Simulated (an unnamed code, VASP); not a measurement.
# Mg5ZnO6 in VASP and in the unnamed code

```xyz
12
Lattice="3.0188 0.0000 0.0000 -1.5094 2.6144 0.0000 0.0000 0.0000 14.7673" Properties=species:S:1:pos:R:3 pbc="T T T"
Mg    0.0000    1.7429   12.2909
Mg    1.5094    0.8715    2.4764
Mg    0.0000    1.7429    4.9308
Mg    0.0000    0.0000    7.3837
Mg    1.5094    0.8715    9.8366
Zn    0.0000    0.0000    0.0000
O     1.5094    0.8715   13.4884
O     0.0000    1.7429    1.2789
O     0.0000    0.0000    3.7046
O     1.5094    0.8715    6.1573
O     0.0000    1.7429    8.6101
O     0.0000    0.0000   11.0627
```

Alike in both runs: task single point; functional PBE; k mesh 12 × 12 × 2; occupations gaussian, width 0.02 eV; no spin polarisation.

|  | VASP | unnamed code |
| --- | --- | --- |
| version | VASP 6.6.1 | unnamed code |
| potentials or method | VASP PAW PBE potentials, release 64 (Mg, Zn, O) | scalar-relativistic, plane waves, PAW |
| plane-wave cutoff (eV) | 520 | 420 |
| valence electrons in the cell | 58 | 98 |

|  | VASP | unnamed code | unnamed code less VASP |
| --- | --- | --- | --- |
| gap on the k mesh at the Fermi level (eV) | 3.28 | 3.30 | +0.022 |
| least direct gap on the mesh (eV) | 3.28 | 3.30 | +0.022 |
| pressure (GPa) | -0.4 | 0.0 | +0.44 |
| rms of the force components (eV/Å) | 0.017 | 0.000 | -0.0163 |

Atom by atom the forces differ by 0.017 eV/Å (rms over components). The functional is the same, so the differences come from potentials, cutoffs and numerics. VASP's potentials hold 58 valence electrons a cell and the unnamed code's 98, so a difference there can come from the potentials and not from the codes.

Time and hardware:

|  | VASP | unnamed code |
| --- | --- | --- |
| wall time | not given | 124 s |
| run on | 1 core | 1 thread |
| processor | Intel Xeon 8259CL | Intel Xeon at 2.5 GHz (Skylake/Cascade Lake) |
| launch command | `mpirun -np 1 vasp_std > vasp.out` | `dft run input.yaml --threads 1 --pin off --max-ram 2560MiB --backend cpu --events-out ev --progress --plain --runs-dir out` |

Each time is that of a single run on a shared host, so it is rough. A time includes anything else that the run computed. The unnamed code was a development build. These times show the scale of the cost.
